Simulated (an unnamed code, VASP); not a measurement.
## TiS2 in VASP and in the unnamed code

The input INCAR:

```
PREC     = Accurate       # precision mode
ENCUT    = 500            # plane-wave cutoff, eV
EDIFF    = 1E-6           # SCF threshold, eV
ISMEAR   = 0              # smearing method
SIGMA    = 0.15           # smearing width, eV
LREAL    = F              # projectors in reciprocal space
LASPH    = T              # aspherical terms in the spheres
NELM     = 120            # most SCF steps
ALGO     = Normal         # electronic algorithm
ISIF     = 2              # what is computed and relaxed
LWAVE    = F              # write WAVECAR
LCHARG   = F              # write CHGCAR
GGA      = PE             # functional
IVDW     = 12             # dispersion correction
NBANDS   = 46             # bands
GGA_COMPAT= F
```

Contents of KPOINTS:

```
regular mesh
0
Gamma
  13 13 3
```

File POSCAR:

```
TiS2
1.0
   -3.3590627870      0.0000000000      0.0000000000
   -1.6795313935     -2.9090337065      0.0000000000
    0.0000000000      0.0000000000     17.2942886415
Ti S
3 6
Direct
    0.3333333333      0.3333333333      0.4783165409
    0.3333333333      0.3333333333      0.7972245608
    0.3333333333      0.3333333333      0.1594085211
    0.6666666667      0.6666666667      0.5609385983
    0.6666666667      0.6666666667      0.8798424787
    0.6666666667      0.6666666667      0.2420308130
    0.0000000000      0.0000000000      0.7146022689
    0.0000000000      0.0000000000      0.0767906032
    0.0000000000      0.0000000000      0.3956944835
```

Input for the unnamed code:

```yaml
crystal:
  lattice:
    - [-3.359062787, 0.0, 0.0]
    - [-1.6795313935, -2.9090337065, 0.0]
    - [0.0, 0.0, 17.2942886415]
  atoms:
    - { symbol: Ti, position: [0.3333333333, 0.3333333333, 0.4783165409] }
    - { symbol: Ti, position: [0.3333333333, 0.3333333333, 0.7972245608] }
    - { symbol: Ti, position: [0.3333333333, 0.3333333333, 0.1594085211] }
    - { symbol: S, position: [0.6666666667, 0.6666666667, 0.5609385983] }
    - { symbol: S, position: [0.6666666667, 0.6666666667, 0.8798424787] }
    - { symbol: S, position: [0.6666666667, 0.6666666667, 0.242030813] }
    - { symbol: S, position: [0.0, 0.0, 0.7146022689] }
    - { symbol: S, position: [0.0, 0.0, 0.0767906032] }
    - { symbol: S, position: [0.0, 0.0, 0.3956944835] }
basis:
  ecutwfc: 420
kpoints:
  mp_grid: { grid: [13, 13, 3] }
hamiltonian:
  xc: pbe
  dispersion: d3bj
scf:
  occupations: { method: gaussian, width: 0.15 }
output:
  forces: true
  stress: true
  eigenvalues: true
```

Alike in both runs: task single point; functional PBE; dispersion D3(BJ); k mesh 13 × 13 × 3; occupations gaussian, width 0.15 eV; no spin polarisation.

|  | VASP | unnamed code |
| --- | --- | --- |
| version | VASP 6.6.1 | unnamed code |
| potentials or method | VASP PAW PBE potentials, release 64 (Ti_sv, S) | scalar-relativistic, plane waves, PAW |
| plane-wave cutoff (eV) | 500 | 420 |
| valence electrons in the cell | 72 | 72 |

VASP gave:

```
gap on the k mesh at the Fermi level (eV)                     : none
pressure (GPa)                                                : -0.1
traceless stress, the component that is largest in VASP (GPa) : -0.22
rms of the force components (eV/Å)                            : 0.049
```

**Question.** Estimate the unnamed code's values.

**Answer.** gap on the k mesh at the Fermi level (eV): none; pressure (GPa): 0.0; traceless stress, the component that is largest in VASP (GPa): -0.27; rms of the force components (eV/Å): 0.047.

Atom by atom the forces differ by 0.002 eV/Å (rms over components). A gap of «none» marks a metal or a gap that the smearing closes.

Cost of the runs:

- unnamed code: 10 s of wall time on 2 threads of an Intel Xeon 6975P-C (Granite Rapids), started by `dft run input.yaml --threads 2 --pin off --max-ram 5120MiB --backend cpu --events-out ev --progress --plain --runs-dir out`.

Each time is that of a single run on a shared host, so it is rough. A run may also have computed things that aren't shown. The unnamed code was a development build.
